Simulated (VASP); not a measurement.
# Mg3CdSe2O2 (R-3m) in VASP: single point with PBE

Aim: the single point of Mg3CdSe2O2 with PBE.

Program: VASP 6.6.1. These are calculated values, not measurements. Logs are shortened: lines on timing, memory, paths and dates and some standing lists are left out, and cuts for length are marked.

## (1) The cell of the first run

Symmetry: R-3m, No. 166, trigonal system. The conventional cell has a = 3.516 Å, b = 3.516 Å, c = 35.270 Å, α = 90.00°, β = 90.00°, γ = 120.00°. Mg (site symmetry -3m) has 6 O at 2.34 Å and 6 Mg at 3.07 Å within 3.1 Å. Mg (site symmetry 3m) has 3 O at 2.33 Å and 3 Se at 2.65 Å and 3 Mg at 3.07 Å within 3.1 Å. Cd (site symmetry -3m) has 6 Se at 2.76 Å and 6 Cd at 3.52 Å within 3.6 Å. Se (site symmetry 3m) has 3 Mg at 2.65 Å and 3 Cd at 2.76 Å and 3 O at 3.51 Å and 6 Se at 3.52 Å within 3.6 Å. Within 3.1 Å of O (site symmetry 3m) lie 6 Mg at 2.33 to 2.34 Å and 3 O at 3.08 Å.

## (2) Single point, PBE

Contents of INCAR:

```
PREC     = Accurate       # precision mode
ENCUT    = 600            # plane-wave cutoff, eV
EDIFF    = 1E-6           # SCF threshold, eV
ISMEAR   = 0              # smearing method
SIGMA    = 0.15           # smearing width, eV
LREAL    = F              # projectors in reciprocal space
LASPH    = T              # aspherical terms in the spheres
NELM     = 120            # most SCF steps
ALGO     = Normal         # electronic algorithm
ISIF     = 2              # what is computed and relaxed
LWAVE    = F              # write WAVECAR
LCHARG   = F              # write CHGCAR
GGA      = PE             # functional
NBANDS   = 31             # bands
GGA_COMPAT= F
```

Contents of KPOINTS:

```
regular mesh
0
Gamma
  4 4 4
```

Contents of POSCAR:

```
Mg3CdSe2O2
1.0
    1.7581854310      1.0150888336     11.7566006523
   -1.7581854310      1.0150888336     11.7566006523
    0.0000000000     -2.0301776620     11.7566006527
Mg Cd Se O
3 1 2 2
Direct
    0.0000000000      0.0000000000      0.0000000000
    0.7320650583      0.7320650583      0.7320650583
    0.2679349417      0.2679349417      0.2679349417
    0.5000000000      0.5000000000      0.5000000000
    0.8861729008      0.8861729008      0.8861729008
    0.1138270992      0.1138270992      0.1138270992
    0.6338661735      0.6338661735      0.6338661735
    0.3661338265      0.3661338265      0.3661338265
```

Potentials or basis: VASP PAW PBE potentials, release 64 (Mg, Cd, Se, O).

Launch:

```
cat potpaw_PBE.64/Mg/POTCAR potpaw_PBE.64/Cd/POTCAR potpaw_PBE.64/Se/POTCAR potpaw_PBE.64/O/POTCAR > POTCAR
mpirun -np 1 vasp_std > vasp.out
```

OUTCAR:

```text
PREC = Accurate
   ENCUT = 600
   EDIFF = 1E-6
   ISMEAR = 0
   LREAL = F
   LASPH = T
   NELM = 120
   ISIF = 2
   GGA = PE

 ion  position               nearest neighbor table
   1  0.000  0.000  0.000-   7 2.34   7 2.34   8 2.34   8 2.34   7 2.34   8 2.34   3 3.07   2 3.07
                             3 3.07   2 3.07   3 3.07   2 3.07
   2  0.732  0.732  0.732-   8 2.33   8 2.33   8 2.33   6 2.65   6 2.65   6 2.65   1 3.07   1 3.07
                             1 3.07
   3  0.268  0.268  0.268-   7 2.33   7 2.33   7 2.33   5 2.65   5 2.65   5 2.65   1 3.07   1 3.07
                             1 3.07
   4  0.500  0.500  0.500-   6 2.76   6 2.76   5 2.76   5 2.76   6 2.76   5 2.76
   5  0.886  0.886  0.886-   3 2.65   3 2.65   3 2.65   4 2.76   4 2.76   4 2.76
   6  0.114  0.114  0.114-   2 2.65   2 2.65   2 2.65   4 2.76   4 2.76   4 2.76
   7  0.634  0.634  0.634-   3 2.33   3 2.33   3 2.33   1 2.34   1 2.34   1 2.34
   8  0.366  0.366  0.366-   2 2.33   2 2.33   2 2.33   1 2.34   1 2.34   1 2.34

  LATTYP: Found a trigonal (rhomboedric) cell.
 ALAT       =    11.9306026775
 COS(alpha) =     0.9565655242

  Lattice vectors:

 A1 = (   1.7581854310,   1.0150888336,  11.7566006523)
 A2 = (  -1.7581854310,   1.0150888336,  11.7566006523)
 A3 = (   0.0000000000,  -2.0301776620,  11.7566006527)

Analysis of symmetry for initial positions (statically):
=====================================================================
 Subroutine PRICEL returns:
 Original cell was already a primitive cell.

 Routine SETGRP: Setting up the symmetry group for a
 trigonal (rhombohedral) supercell.

 Subroutine GETGRP returns: Found 12 space group operations
 (whereof 12 operations were pure point group operations)
 out of a pool of 12 trial point group operations.

The static configuration has the point symmetry D_3d.

Analysis of symmetry for dynamics (positions and initial velocities):
=====================================================================
 Subroutine PRICEL returns:
 Original cell was already a primitive cell.

 Routine SETGRP: Setting up the symmetry group for a
 trigonal (rhombohedral) supercell.

 Subroutine GETGRP returns: Found 12 space group operations
 (whereof 12 operations were pure point group operations)
 out of a pool of 12 trial point group operations.

The dynamic configuration has the point symmetry D_3d.

 Subroutine INISYM returns: Found 12 space group operations
 (whereof 12 operations are pure point group operations),
 and found     1 'primitive' translations

----------------------------------------------------------------------------------------

                                     Primitive cell

  volume of cell :     125.8930

  direct lattice vectors                    reciprocal lattice vectors
     1.758185431  1.015088834 11.756600652     0.284384111  0.164189243  0.028352867
    -1.758185431  1.015088834 11.756600652    -0.284384111  0.164189243  0.028352867
     0.000000000 -2.030177662 11.756600653     0.000000000 -0.328378486  0.028352867

  length of vectors
    11.930602677 11.930602677 11.930602677     0.329600235  0.329600235  0.329600235

  position of ions in fractional coordinates (direct lattice)
     0.000000000  0.000000000  0.000000000
     0.732065058  0.732065058  0.732065058
     0.267934942  0.267934942  0.267934942
     0.500000000  0.500000000  0.500000000
     0.886172901  0.886172901  0.886172901
     0.113827099  0.113827099  0.113827099
     0.633866174  0.633866174  0.633866174
     0.366133826  0.366133826  0.366133826

  ion indices of the primitive-cell ions
   primitive index   ion index
                 1           1
                 2           2
                 3           3
                 4           4
                 5           5
                 6           6
                 7           7
                 8           8

----------------------------------------------------------------------------------------

 KPOINTS: regular mesh

Automatic generation of k-mesh.
 Grid dimensions read from file:
 generate k-points for:    4    4    4

 Generating k-lattice:

  Cartesian coordinates                     Fractional coordinates (reciprocal lattice)
     0.071096028  0.041047311  0.007088217     0.250000000  0.000000000  0.000000000
    -0.071096028  0.041047311  0.007088217     0.000000000  0.250000000  0.000000000
     0.000000000 -0.082094621  0.007088217     0.000000000  0.000000000  0.250000000

  Length of vectors
     0.082400059  0.082400059  0.082400059

  Shift w.r.t. Gamma in fractional coordinates (k-lattice)
     0.000000000  0.000000000  0.000000000

 Subroutine IBZKPT returns following result:
 ===========================================

 Found     13 irreducible k-points:

 Following reciprocal coordinates:
            Coordinates               Weight
  0.000000  0.000000  0.000000      1.000000
  0.250000  0.000000  0.000000      6.000000
  0.500000  0.000000  0.000000      3.000000
  0.250000  0.250000  0.000000      6.000000
  0.500000  0.250000  0.000000     12.000000
 -0.250000  0.250000  0.000000      6.000000
  0.500000  0.500000  0.000000      3.000000
  0.250000  0.250000  0.250000      2.000000
  0.500000  0.250000  0.250000      6.000000
 -0.250000  0.250000  0.250000      6.000000
  0.500000  0.500000  0.250000      6.000000
 -0.250000  0.500000  0.250000      6.000000
  0.500000  0.500000  0.500000      1.000000
   k-points           NKPTS =     13   k-points in BZ     NKDIM =     13   number of bands    NBANDS=     31
   number of dos      NEDOS =    301   number of ions     NIONS =      8
   total plane-waves  NPLWV = 884736
   dimension x,y,z NGX =    96 NGY =   96 NGZ =   96
   dimension x,y,z NGXF=   192 NGYF=  192 NGZF=  192
   ions per type =               3   1   2   2
   NGX,Y,Z   is equivalent  to a cutoff of  13.38, 13.38, 13.38 a.u.
   NGXF,Y,Z  is equivalent  to a cutoff of  26.75, 26.75, 26.75 a.u.
 SYSTEM =  unknown system
   PREC   = accura    normal or accurate (medium, high low for compatibility)
   ISTART =      0    job   : 0-new  1-cont  2-samecut
   ICHARG =      2    charge: 1-file 2-atom 10-const
   ISPIN  =      1    spin polarized calculation?
   LNONCOLLINEAR =      F non collinear calculations
   LSORBIT =      F    spin-orbit coupling
   LASPH  =      T    aspherical Exc in radial PAW
   ENCUT  =  600.0 eV  44.10 Ry    6.64 a.u.  23.83 23.83 23.83*2*pi/ulx,y,z
   NELM   =    120;   NELMIN=  2; NELMDL= -5     # of ELM steps
   EDIFF  = 0.1E-05   stopping-criterion for ELM
   LREAL  =      F    real-space projection
   EDIFFG = 0.1E-04   stopping-criterion for IOM
   NSW    =      0    number of steps for IOM
   IBRION =     -1    ionic relax: 0-MD 1-quasi-New 2-CG
   NFREE  =      0    steps in history (QN), initial steepest desc. (CG)
   ISIF   =      2    stress and relaxation
   ISYM   =      2    0-nonsym 1-usesym 2-fastsym
   POTIM  = 0.5000    time-step for ionic-motion
   TEBEG  =    0.0;   TEEND  =   0.0 temperature during run
   PSTRESS=    0.0 pullay stress
   NELECT =      42.0000    total number of electrons
   NUPDOWN=      -1.0000    fix difference up-down
   EMIN   =  10.00;   EMAX   =-10.00  energy-range for DOS
   EFERMI =   0.00;   METHOD = LEGACY
   ISMEAR =     0;   SIGMA  =   0.15  broadening in eV -4-tet -1-fermi 0-gaus
   EFERMI_NEDOS =   21; number of points for ismear=-14 and -15
   IALGO  =     38    algorithm
   IMIX   =      4    mixing-type and parameters
     AMIX     =   0.40;   BMIX     =  1.00
     AMIX_MAG =   1.60;   BMIX_MAG =  1.00
  volume/ion in A,a.u.               =      15.74       106.20
  Fermi-wavevector in a.u.,A,eV,Ry     =   1.135422  2.145637 17.540405  1.289183
  Thomas-Fermi vector in A             =   2.272127
   LORBIT       =      0    0 simple, 1 ext, 2 COOP (PROOUT), +10 PAW based schemes
   GGA     = PE    functional components
   LHFCALC =     F    Hartree Fock is set to
   AEXX    =    0.0000 exact exchange contribution
   IVDW    =     0    specifies the selected vdW correction
   LEPSILON=     F    determine dielectric tensor
   LRPA    =     F    only Hartree local field effects (RPA)
 non-spin polarized calculation
 Gauss-broadening in eV      SIGMA  =   0.15
  energy-cutoff  :      600.00
  volume of cell :      125.89
 maximum number of plane-waves:      4228
   NGX = 47   NGY = 47   NGZ = 47

 number of electron      41.9999996 magnetization

 Free energy of the ion-electron system (eV)
  ---------------------------------------------------
  ext. energy  EPLUGINS =         0.00000000
  ---------------------------------------------------
  free energy    TOTEN  =       -33.30512476 eV

  energy without entropy =      -33.29408023  energy(sigma->0) =      -33.29960250

 E-fermi :   4.7824     XC(G=0): -10.2069

 val. band max:        4.7544700188   @ k =   0.5000   0.5000   0.5000
 cond. band min:       4.8968422326   @ k =   0.5000   0.5000   0.5000
 fundamental gap:      0.1423722138
 Fermi energy:         4.7823601132

 k-point     1 :       0.0000    0.0000    0.0000
  band No.  band energies     occupation
      1     -14.2129      2.00000
      2     -13.6985      2.00000
      3      -9.5725      2.00000
      4      -9.1288      2.00000
      5      -4.5755      2.00000
      6      -4.5241      2.00000
[... 23 lines left out ...]
     30      12.8944      0.00000
     31      13.1090      0.00000

 k-point     2 :       0.2500    0.0000    0.0000
  band No.  band energies     occupation
      1     -14.0039      2.00000
      2     -13.6245      2.00000
      3      -8.9725      2.00000
      4      -8.7182      2.00000
      5      -4.6216      2.00000
      6      -4.3875      2.00000
[... 23 lines left out ...]
     30      11.6975      0.00000
     31      11.8227      0.00000

 k-point     3 :       0.5000    0.0000    0.0000
  band No.  band energies     occupation
      1     -13.7350      2.00000
      2     -13.5971      2.00000
      3      -8.3123      2.00000
      4      -8.0756      2.00000
      5      -4.6714      2.00000
      6      -4.4191      2.00000
[... 329 lines left out ...]
     30      11.6893      0.00000
     31      11.9130      0.00000

 k-point    13 :       0.5000    0.5000    0.5000
  band No.  band energies     occupation
      1     -14.2127      2.00000
      2     -13.6987      2.00000
      3      -9.5683      2.00000
      4      -9.1339      2.00000
      5      -4.5749      2.00000
      6      -4.5241      2.00000
[... 23 lines left out ...]
     30      12.6880      0.00000
     31      12.6880      0.00000

------------------------ aborting loop because EDIFF is reached ----------------------------------------

  FORCE on cell =-STRESS in cart. coord.  units (eV):
  Direction    XX          YY          ZZ          XY          YZ          ZX
  --------------------------------------------------------------------------------------
  -------------------------------------------------------------------------------------
  Total       -0.1450425     -0.1450425      0.0574303      0.0000000      0.0000000     -0.0000000
  in kB       -1.8458833     -1.8458833      0.7308865      0.0000000      0.0000000     -0.0000000
  external PRESSURE =      -0.9869600 kB  Pullay stress =       0.0000000 kB

 VOLUME and BASIS-vectors are now :
 -----------------------------------------------------------------------------
  energy-cutoff  :      600.00
  volume of cell :      125.89
      direct lattice vectors                 reciprocal lattice vectors
     1.758185431  1.015088834 11.756600652     0.284384111  0.164189243  0.028352867
    -1.758185431  1.015088834 11.756600652    -0.284384111  0.164189243  0.028352867
     0.000000000 -2.030177662 11.756600653     0.000000000 -0.328378486  0.028352867

 POSITION                                       TOTAL-FORCE (eV/Angst)
 -----------------------------------------------------------------------------------
      0.00000      0.00000      0.00000         0.000000      0.000000      0.000000
      0.00000      0.00000     25.81979         0.000000      0.000000      0.009125
      0.00000      0.00000      9.45001         0.000000     -0.000000     -0.009125
      0.00000      0.00000     17.63490        -0.000000      0.000000      0.000000
      0.00000      0.00000     31.25514         0.000000      0.000000      0.076971
      0.00000      0.00000      4.01466         0.000000     -0.000000     -0.076971
      0.00000      0.00000     22.35633         0.000000      0.000000      0.006461
      0.00000      0.00000     12.91347         0.000000     -0.000000     -0.006461
 -----------------------------------------------------------------------------------
    total drift:                               -0.000000     -0.000000      0.000000

  FREE ENERGIE OF THE ION-ELECTRON SYSTEM (eV)
  ---------------------------------------------------
  free  energy   TOTEN  =       -33.3051247568 eV

  energy  without entropy=      -33.2940802341  energy(sigma->0) =      -33.29960250
```

Wall time 14 min (1 thread of Intel Xeon (Emerald Rapids), shared host); peak memory 1.6 GiB.

Results:

```yaml
Free_energy: -33.3051 eV
Pressure: -0.1 GPa
Largest_force: 0.077 eV/Å
Band_gap_on_the_k_mesh: zero (filled and empty bands overlap)
```

Forces on the atoms (eV/Å):
```
Mg   0.000  0.000  0.000
Mg   0.000  0.000  0.009
Mg   0.000  0.000 -0.009
Cd   0.000  0.000  0.000
Se   0.000  0.000  0.077
Se   0.000  0.000 -0.077
O    0.000  0.000  0.006
O    0.000  0.000 -0.006
```

Caveat: the k points lie up to 0.52 Å⁻¹ apart; semilocal functionals underestimate gaps, and a narrow one can read as zero.

The gap in the log of VASP goes by the Fermi energy; the results here count the filled bands.